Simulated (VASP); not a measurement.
Input of a VASP 6.6.1 run:

INCAR

```
SYSTEM = TiO2
ALGO = Normal ; DIPOL = 0.5 0.5 0.500
EDIFF = 1E-6 ; ENCUT = 520
GGA = PS ; GGA_COMPAT = .False.
IDIPOL = 3 ; ISIF = 2
ISMEAR = 0 ; LASPH = .True.
LCHARG = .True. ; LDIPOL = .True.
LELF = .True. ; LREAL = .False.
LVACPOTAV = .True. ; LVHAR = .True.
LWAVE = .False. ; NBANDS = 114
NELM = 120 ; NELMDL = -8
PREC = Accurate ; SIGMA = 0.05
```

The input KPOINTS:

```
k-points
0
Gamma
  2 4 1
  0 0 0
```

Contents of POSCAR:

```
TiO2
1.0
    6.4930201410      0.0000000000      0.0000000000
    0.0000000000      2.9392926010      0.0000000000
    0.0000000000      0.0000000000     28.5021017120
O Ti
16 8
Direct
    1.0000000000      0.0000000000      0.2806810558
    0.5000000000      0.0000000000      0.3978269676
    0.6886890333      0.5000000000      0.3225257303
    1.0000000000      0.0000000000      0.3702002038
    0.3113109667      0.5000000000      0.3225257303
    1.0000000000      0.0000000000      0.5122069305
    0.1969120506      0.5000000000      0.4413144991
    0.5000000000      0.0000000000      0.4877928198
    0.8030879494      0.5000000000      0.4413144991
    0.5000000000      0.0000000000      0.6297997006
    0.6969122814      0.5000000000      0.5586854760
    1.0000000000      0.0000000000      0.6021727481
    0.3030877186      0.5000000000      0.5586854760
    0.1886890055      0.5000000000      0.6774739747
    0.5000000000      0.0000000000      0.7193189442
    0.8113109945      0.5000000000      0.6774739747
    0.5000000000      0.0000000000      0.3351055201
    1.0000000000      0.5000000000      0.3179420377
    1.0000000000      0.0000000000      0.4336154814
    0.5000000000      0.5000000000      0.4479188426
    0.5000000000      0.0000000000      0.5663843630
    1.0000000000      0.5000000000      0.5520808933
    1.0000000000      0.0000000000      0.6648940598
    0.5000000000      0.5000000000      0.6820579729
```

Potentials or basis: VASP PAW PBE potentials, release 64 (O, Ti_sv).

Launch:

```bash
$ cat potpaw_PBE.64/O/POTCAR potpaw_PBE.64/Ti_sv/POTCAR > POTCAR
$ mpirun -np 1 vasp_std > vasp.out
```

Q: Predict the band gap on the k mesh.

A: 2.06 eV.

Q: Predict the largest force.

A: 0.126 eV/Å.

Forces in eV/Å, atoms in the order of the input:
```
O    0.000  0.000 -0.126
O    0.000  0.000  0.050
O    0.046  0.000 -0.012
O    0.000  0.000 -0.041
O   -0.046  0.000 -0.012
O    0.000  0.000 -0.078
O    0.021  0.000  0.000
O    0.000  0.000  0.078
O   -0.021  0.000  0.000
O    0.000  0.000  0.041
O    0.021  0.000  0.000
O    0.000  0.000 -0.050
O   -0.021  0.000  0.000
O    0.046  0.000  0.012
O    0.000  0.000  0.126
O   -0.046  0.000  0.012
Ti   0.000  0.000 -0.053
Ti   0.000  0.000  0.073
Ti   0.000  0.000  0.058
Ti   0.000  0.000 -0.025
Ti   0.000  0.000 -0.058
Ti   0.000  0.000  0.025
Ti   0.000  0.000  0.053
Ti   0.000  0.000 -0.073
```

Caveat: the k points lie up to 0.53 Å⁻¹ apart; the PAW data sets were made with another functional, which shifts forces and pressure a little.

Timing: the PBEsol single point behind this (24 atoms in its input) took 28 min on one MPI rank of virtual AMD Turin. The host was shared, so the time is rough.
